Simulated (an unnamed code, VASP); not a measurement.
# Two plane-wave programs on In

```
In
1.0
     0.00000    3.35626    3.35626
     3.35626    0.00000    3.35626
     3.35626    3.35626    0.00000
In
2
Direct
  0.12500 0.12500 0.12500
  0.87500 0.87500 0.87500
```

Alike in both runs: task single point; functional LDA; k mesh 10 × 10 × 10; occupations fermi-dirac, width 0.1 eV; no spin polarisation.

```csv
,VASP,unnamed code
version,VASP 6.6.1,unnamed code
potentials or method,"VASP PAW LDA potentials, release 64 (In_d), cutoff 520 eV","plane waves (420 eV) with PAW, scalar-relativistic"
valence electrons in the cell,26,26
```

The unnamed code gave:

```
pressure (GPa) : -2.6
```

Task: Which values does VASP return?

Result: Pressure (GPa): -2.7.

LDA's correlation is that of Perdew and Zunger in VASP and of Perdew and Wang (1992) in the unnamed code.
